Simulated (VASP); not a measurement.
Crystal: Hf.

```
Hf
1.0
     0.00000    2.23527    2.23527
     2.23527    0.00000    2.23527
     2.23527    2.23527    0.00000
Hf
1
Direct
  0.00000 0.00000 0.00000
```

This isn't the form of Hf at room conditions, which is hcp.

* Program: VASP 6.6.1
* Task: relaxation of cell and atoms
* Functional: PBEsol
* Potentials or basis: VASP PAW PBE potentials, release 64 (Hf_pv)
* Cutoff: 500 eV
* k mesh: 16 × 16 × 16
* Occupations: gaussian, width 0.1 eV
* Spin: no spin polarisation

At the start: pressure -4.0 GPa; volume 22.34 Å³/atom.

**Question.** Where does the relaxation end?

**Answer.** Over 6 steps the energy falls by 11.2 meV/atom and the volume is 21.47 Å³/atom (-3.9 %); space group Fm-3m (No. 225, to 0.1 Å) before and after.

The path:
| step | energy change (eV) | largest force (eV/Å) | pressure (GPa) | volume (Å³) |
| --- | --- | --- | --- | --- |
| 1 | 0.0000 | 0.0000 | -4.01 | 22.34 |
| 2 | 0.0024 | 0.0000 | 5.02 | 20.58 |
| 3 | -0.0112 | 0.0000 | -0.03 | 21.48 |
| 4 | -0.0112 | 0.0000 | 0.05 | 21.46 |
| 5 | -0.0112 | 0.0000 | -0.04 | 21.48 |
| 6 | -0.0112 | 0.0000 | 0.00 | 21.47 |

Final structure:
```cif
data_structure
_symmetry_space_group_name_H-M 'P 1'
_symmetry_Int_Tables_number 1
_cell_length_a 3.1198
_cell_length_b 3.1198
_cell_length_c 3.1198
_cell_angle_alpha 60.000
_cell_angle_beta 60.000
_cell_angle_gamma 60.000
_cell_volume 21.47
loop_
_atom_site_label
_atom_site_type_symbol
_atom_site_fract_x
_atom_site_fract_y
_atom_site_fract_z
_atom_site_occupancy
Hf1 Hf 0.00000 0.00000 0.00000 1
```

Caveat: the PAW data sets were made with another functional, which shifts forces and pressure a little.

Timing: the PBEsol cell relaxation behind this needed 75 s of wall time on one MPI rank of Intel Xeon 8481C. Launch command: `mpirun -np 1 vasp_std > vasp.out`. The host was shared, so the time is rough.
